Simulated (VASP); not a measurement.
# Hf2Cu in VASP: a series of runs

Runs on Hf2Cu. Level: r2SCAN. Tasks: single point.

All numbers are computed with VASP 6.6.1; they aren't measurements. Logs are shortened: lines on timing, memory, paths and dates and some standing lists are left out, and cuts for length are marked.

### Step 1. The cell of the first run

The cell holds a disordered packing, 15 atoms: a = 6.484 Å, b = 7.063 Å, c = 6.224 Å, α = 91.27°, β = 90.02°, γ = 90.70°.

### Step 2. Single point, r2SCAN

Input file POSCAR:

```
Hf2Cu
1.0
    6.4839470000     -0.0296460000      0.0079490000
   -0.0545320000      7.0625120000     -0.0602650000
   -0.0101080000     -0.0847840000      6.2231680000
Hf Cu
10 5
Direct
    0.7099189939      0.9204841901      0.8654337965
    0.9485713395      0.2041125489      0.1298826689
    0.7039619819      0.8995613748      0.3783619474
    0.1973090434      0.9173247737      0.8736167278
    0.4690262235      0.2295588449      0.6429393589
    0.4633580604      0.6203659017      0.0975851413
    0.4635406371      0.1947431002      0.1395711233
    0.9499552554      0.6150274341      0.1156231028
    0.2000279251      0.9168247054      0.3681525911
    0.9335535183      0.2311747388      0.6312868690
    0.6906498221      0.4748737368      0.4056982906
    0.2204036039      0.4432927115      0.3801856684
    0.9776132539      0.6521237197      0.6170519862
    0.4307737895      0.6622936131      0.6296511100
    0.2014153184      0.4280631647      0.8687416275
```

Input file INCAR.step1:

```
SYSTEM = Hf2Cu
PREC = Accurate ; ENCUT = 520
ISMEAR = 0 ; SIGMA = 0.1
LREAL = Auto ; LASPH = .True.
NELM = 100 ; NBANDS = 90
GGA = PE ; ALGO = Normal
EDIFF = 1E-4 ; LWAVE = .True.
LCHARG = .False.
```

Input file INCAR.step2:

```
SYSTEM = Hf2Cu
PREC = Accurate ; ENCUT = 520
EDIFF = 1E-7 ; ISMEAR = 0
SIGMA = 0.1 ; LREAL = Auto
LASPH = .True. ; NELM = 100
ALGO = Normal ; ISIF = 2
LWAVE = .False. ; LCHARG = .False.
METAGGA = R2SCAN ; LMIXTAU = .True.
NBANDS = 90 ; ISTART = 1
```

Input file KPOINTS:

```
Automatic mesh
0
Gamma
  2 2 3
  0 0 0
```

Potentials or basis: VASP PAW PBE potentials, release 64 (Hf_pv, Cu).

On the command line:

```sh
$ cat potpaw_PBE.64/Hf_pv/POTCAR potpaw_PBE.64/Cu/POTCAR > POTCAR
$ cp INCAR.step1 INCAR
$ mpirun -np 1 vasp_std > vasp.out
$ cp INCAR.step2 INCAR
$ mpirun -np 1 vasp_std > vasp.out
```

OUTCAR:

```text
SYSTEM = Hf2Cu
   PREC = Accurate
   ENCUT = 520
   EDIFF = 1E-7
   ISMEAR = 0
   LREAL = Auto
   LASPH = .True.
   NELM = 100
   ISIF = 2
   METAGGA = R2SCAN
   ISTART = 1

 ion  position               nearest neighbor table
   1  0.710  0.920  0.865-  14 2.92   2 2.98  13 2.99  10 3.02   7 3.02   6 3.03   3 3.03   5 3.06
                             8 3.12   4 3.16   3 3.20   4 3.32
   2  0.949  0.204  0.130-  15 2.81  12 2.86   8 2.91   1 2.98   4 3.03   9 3.03  11 3.06   3 3.10
                            10 3.11  10 3.12   7 3.15   7 3.34
   3  0.704  0.900  0.378-  14 2.90  13 2.93  11 3.01   6 3.02   8 3.03   1 3.03   7 3.03   2 3.10
                            10 3.15   1 3.20   9 3.22   5 3.22   9 3.27
   4  0.197  0.917  0.874-  14 2.79  13 2.81   2 3.03   7 3.05   8 3.08   9 3.08   6 3.09   9 3.15
                             1 3.16   5 3.17  10 3.22   1 3.32
   5  0.469  0.230  0.643-  15 2.63  11 2.70  12 2.78  10 3.01   1 3.06  14 3.07   7 3.11   7 3.14
                             4 3.17   3 3.22   9 3.25  10 3.47
   6  0.463  0.620  0.098-  15 2.57  11 2.65  12 2.68  14 2.94   7 3.02   3 3.02   1 3.03   4 3.09
                             8 3.16   9 3.17  14 3.33   8 3.33
   7  0.464  0.195  0.140-  12 2.79  11 2.93  15 2.94   9 2.97   6 3.02   1 3.02   3 3.03   4 3.05
                             5 3.11   5 3.14   2 3.15   2 3.34
   8  0.950  0.615  0.116-  15 2.59  11 2.67  12 2.72   2 2.91   3 3.03   9 3.07   4 3.08   1 3.12
                            13 3.12  13 3.13   6 3.16   6 3.33
   9  0.200  0.917  0.368-  13 2.84  14 2.88   7 2.97   2 3.03   8 3.07   4 3.08   4 3.15   6 3.17
                             3 3.22  10 3.25   5 3.25   3 3.27
  10  0.934  0.231  0.631-  15 2.64  11 2.75  12 2.86  13 2.99   5 3.01   1 3.02   2 3.11   2 3.12
                             3 3.15   4 3.22   9 3.25   5 3.47
  11  0.691  0.475  0.406-  14 2.55  13 2.57   6 2.65   8 2.67   5 2.70  10 2.75   7 2.93   3 3.01
                             2 3.06
  12  0.220  0.443  0.380-  14 2.55  13 2.61   6 2.68   8 2.72   5 2.78   7 2.79  10 2.86   2 2.86

  13  0.978  0.652  0.617-  11 2.57  12 2.61  15 2.69   4 2.81   9 2.84   3 2.93  10 2.99   1 2.99
                             8 3.12   8 3.13
  14  0.431  0.662  0.630-  12 2.55  11 2.55  15 2.69   4 2.79   9 2.88   3 2.90   1 2.92   6 2.94
                             5 3.07   6 3.33
  15  0.201  0.428  0.869-   6 2.57   8 2.59   5 2.63  10 2.64  14 2.69  13 2.69   2 2.81   7 2.94

  LATTYP: Found a triclinic cell.
 ALAT       =    11.4677852013
 B/A-ratio  =     0.5654116756
 C/A-ratio  =     0.5427162802
 COS(alpha) =     0.0003359754
 COS(beta)  =     0.5565427811
 COS(gamma) =     0.5580165943

  Lattice vectors:

 A1 = (   6.4395230000,   7.1176500000,  -6.2754840000)
 A2 = (   6.4839470000,  -0.0296460000,   0.0079490000)
 A3 = (   0.0101080000,   0.0847840000,  -6.2231680000)

Analysis of symmetry for initial positions (statically):
[... 156 lines left out ...]
  Fermi-wavevector in a.u.,A,eV,Ry     =   1.336402  2.525433 24.299586  1.785969
  Thomas-Fermi vector in A             =   2.465031
   LORBIT       =      0    0 simple, 1 ext, 2 COOP (PROOUT), +10 PAW based schemes
   METAGGA = R2SCAN    functional components
   LHFCALC =     F    Hartree Fock is set to
   AEXX    =    0.0000 exact exchange contribution
   IVDW    =     0    specifies the selected vdW correction
   LEPSILON=     F    determine dielectric tensor
   LRPA    =     F    only Hartree local field effects (RPA)
 non-spin polarized calculation
 Gauss-broadening in eV      SIGMA  =   0.10
  energy-cutoff  :      520.00
  volume of cell :      284.93
 maximum number of plane-waves:      7696
   NGX = 25   NGY = 27   NGZ = 23

 number of electron     155.0000001 magnetization

 Free energy of the ion-electron system (eV)
  ---------------------------------------------------
  ext. energy  EPLUGINS =         0.00000000
  ---------------------------------------------------
  free energy    TOTEN  =      -504.45598116 eV

  energy without entropy =     -504.39118552  energy(sigma->0) =     -504.42358334

 E-fermi :   5.1884     XC(G=0): -12.4294

 val. band max:        5.1651092574   @ k =   0.5000  -0.0000   0.3333
 cond. band min:       5.2009548664   @ k =   0.0000   0.5000   0.0000
 fundamental gap:      0.0358456090
 Fermi energy:         5.1883534227

 k-point     1 :       0.0000    0.0000    0.0000
  band No.  band energies     occupation
      1     -26.9102      2.00000
      2     -26.8736      2.00000
      3     -26.8484      2.00000
      4     -26.8065      2.00000
      5     -26.7614      2.00000
      6     -26.7360      2.00000
[... 725 lines left out ...]
     88       6.6293      0.00000
     89       6.9000      0.00000
 [bands above 89 left out]

------------------------ aborting loop because EDIFF is reached ----------------------------------------

  FORCE on cell =-STRESS in cart. coord.  units (eV):
  Direction    XX          YY          ZZ          XY          YZ          ZX
  --------------------------------------------------------------------------------------
  -------------------------------------------------------------------------------------
  Total       -2.2997470     -0.6117012      0.6379408      1.4942859     -1.6469528     -0.0369115
  in kB      -12.9313953     -3.4395743      3.5871184      8.4023163     -9.2607571     -0.2075520
  external PRESSURE =      -4.2612837 kB  Pullay stress =       0.0000000 kB

 VOLUME and BASIS-vectors are now :
 -----------------------------------------------------------------------------
  energy-cutoff  :      520.00
  volume of cell :      284.93
      direct lattice vectors                 reciprocal lattice vectors
     6.483947000 -0.029646000  0.007949000     0.154232176  0.001193154  0.000266768
    -0.054532000  7.062512000 -0.060265000     0.000645124  0.141614133  0.001930389
    -0.010108000 -0.084784000  6.223168000    -0.000190757  0.001369864  0.160708214

 POSITION                                       TOTAL-FORCE (eV/Angst)
 -----------------------------------------------------------------------------------
      4.54413      6.40651      5.33591        -0.150011     -0.323121      0.348740
      6.13804      1.40241      0.80352        -0.096903     -0.552840      0.164596
      4.51157      6.30021      2.30599         0.151945      0.137080     -0.148735
      1.22049      6.39870      5.38295         0.140031      0.208047      0.101711
      3.02212      1.55285      3.99101        -0.209637     -0.229248     -0.028627
      2.96957      4.35933      0.57359         0.102204      0.267527     -0.263537
      2.99354      1.34980      0.86052         0.048544     -0.114277     -0.220003
      6.12475      4.30567      0.69003        -0.188765      0.516292     -0.266670
      1.24325      6.43794      2.23741        -0.005323      0.150977      0.126621
      6.03412      1.55148      3.92209         0.405480      0.003055     -0.112134
      4.44814      3.29893      2.50160         0.012763     -0.163906      0.096464
      1.40107      3.09199      2.34100        -0.159662      0.112456      0.430410
      6.29699      4.52433      3.80849        -0.068727      0.015700      0.161904
      2.75063      4.61130      3.88194         0.045679     -0.073747      0.051348
      1.27384      2.94357      5.38213        -0.027618      0.046006     -0.442089
 -----------------------------------------------------------------------------------
    total drift:                               -0.013352      0.002501      0.014201

  FREE ENERGIE OF THE ION-ELECTRON SYSTEM (eV)
  ---------------------------------------------------
  free  energy   TOTEN  =      -504.4559811606 eV

  energy  without entropy=     -504.3911855206  energy(sigma->0) =     -504.42358334
```

Wall time 15 min (1 thread of Intel Xeon 6975P-C (Granite Rapids), shared host); peak memory 0.43 GiB.

What came out:

```yaml
Free_energy: -504.4560 eV
Pressure: -0.4 GPa
Largest_force: 0.611 eV/Å
Band_gap_on_the_k_mesh: zero (an odd number of electrons rules out a gap without spin polarisation)
```

Forces in eV/Å, atoms in the order of the input:
```
Hf  -0.150 -0.323  0.349
Hf  -0.097 -0.553  0.165
Hf   0.152  0.137 -0.149
Hf   0.140  0.208  0.102
Hf  -0.210 -0.229 -0.029
Hf   0.102  0.268 -0.264
Hf   0.049 -0.114 -0.220
Hf  -0.189  0.516 -0.267
Hf  -0.005  0.151  0.127
Hf   0.405  0.003 -0.112
Cu   0.013 -0.164  0.096
Cu  -0.160  0.112  0.430
Cu  -0.069  0.016  0.162
Cu   0.046 -0.074  0.051
Cu  -0.028  0.046 -0.442
```

Caveat: the k points lie up to 0.48 Å⁻¹ apart, too coarse for converged energies and pressures of a metal; the PAW data sets were made with another functional, which shifts forces and pressure a little; spin-orbit coupling is left out, which moves the levels of the heavy elements.

### Step 3. Single point, r2SCAN

This run uses another cell than the first one, of 18.67 Å³/atom.

Input file POSCAR:

```
Hf2Cu
1.0
    7.1061720000     -0.0101180000     -0.6130480000
   -0.0031570000      7.4029800000      0.6199440000
   -0.6485250000      0.6696260000      5.4361970000
Hf Cu
10 5
Direct
    0.2813208553      0.2477309990      0.3763387449
    0.8526568418      0.5674026349      0.8598483108
    0.6003466653      0.5797704361      0.3023776135
    0.6697525719      0.1882187153      0.6957224114
    0.4237415670      0.4383316956      0.8388500198
    0.0519884071      0.5812601950      0.4118239358
    0.0755655927      0.2251551334      0.8264052052
    0.4442259064      0.8348328361      0.6091582774
    0.8279172164      0.2279443559      0.2368208652
    0.4445812427      0.0061425774      0.0635738007
    0.1133795584      0.9456000969      0.2428409637
    0.7811296162      0.8684181950      0.4432788014
    0.0890423715      0.9076499710      0.6960449625
    0.8077348071      0.8819593080      0.0002459807
    0.2390207987      0.6611126730      0.0301386865
```

Input file INCAR.step1:

```
  ALGO = Normal
  EDIFF = 1E-4
  ENCUT = 520
  GGA = PE
  ISMEAR = 0
  LASPH = T
  LCHARG = F
  LREAL = Auto
  LWAVE = T
  NBANDS = 90
  NELM = 60
  PREC = Accurate
  SIGMA = 0.1
```

Input file INCAR.step2:

```
  ALGO = Normal
  EDIFF = 1E-6
  ENCUT = 520
  ISIF = 2
  ISMEAR = 0
  ISTART = 1
  LASPH = T
  LCHARG = F
  LMIXTAU = T
  LREAL = Auto
  LWAVE = F
  METAGGA = R2SCAN
  NBANDS = 90
  NELM = 60
  PREC = Accurate
  SIGMA = 0.1
```

Input file KPOINTS:

```
k-points
0
Gamma
  2 3 3
```

Potentials or basis: VASP PAW PBE potentials, release 64 (Hf_pv, Cu).

On the command line:

```sh
$ cat potpaw_PBE.64/Hf_pv/POTCAR potpaw_PBE.64/Cu/POTCAR > POTCAR
$ cp INCAR.step1 INCAR
$ mpirun -np 1 vasp_std > vasp.out
$ cp INCAR.step2 INCAR
$ mpirun -np 1 vasp_std > vasp.out
```

It took 17 min on 1 thread of Intel Xeon 6975P-C (Granite Rapids), shared host; peak memory 0.45 GiB.

The run converged. Its results:

- Free energy: -504.8463 eV
- Pressure: 0.1 GPa
- Largest force: 0.628 eV/Å
- Band gap on the k mesh: zero (an odd number of electrons rules out a gap without spin polarisation)

Forces on the atoms (eV/Å):
```
Hf   0.067  0.314 -0.035
Hf   0.237  0.025 -0.019
Hf   0.106  0.089  0.177
Hf   0.291 -0.005 -0.556
Hf   0.049  0.063  0.033
Hf   0.167 -0.150  0.063
Hf  -0.254  0.132 -0.157
Hf  -0.055 -0.108 -0.056
Hf  -0.284 -0.119  0.146
Hf  -0.032 -0.143  0.328
Cu  -0.030 -0.252 -0.230
Cu  -0.054  0.029  0.217
Cu  -0.163  0.043  0.015
Cu  -0.004 -0.032 -0.008
Cu  -0.041  0.113  0.083
```

Stress tensor (GPa, compression positive):
```
 0.08 -0.04 -0.38
-0.04 -0.43  0.10
-0.38  0.10  0.65
```

Levels at points of the mesh, in eV from the Fermi level:
```csv
k point,band 73,band 74,band 75,band 76,band 77,band 78,band 79,band 80,band 81,band 82
"(0.00, 0.00, 0.00)",-0.61,-0.56,-0.50,-0.42,-0.30,-0.24,-0.14,0.02,0.25,0.42
"(0.50, 0.00, 0.00)",-0.69,-0.52,-0.37,-0.25,-0.19,-0.06,-0.01,0.20,0.26,0.46
```

Caveat: the k points lie up to 0.45 Å⁻¹ apart, too coarse for converged energies and pressures of a metal; the PAW data sets were made with another functional, which shifts forces and pressure a little; spin-orbit coupling is left out, which moves the levels of the heavy elements.

The gap in the log of VASP goes by the Fermi energy; the results here count the filled bands.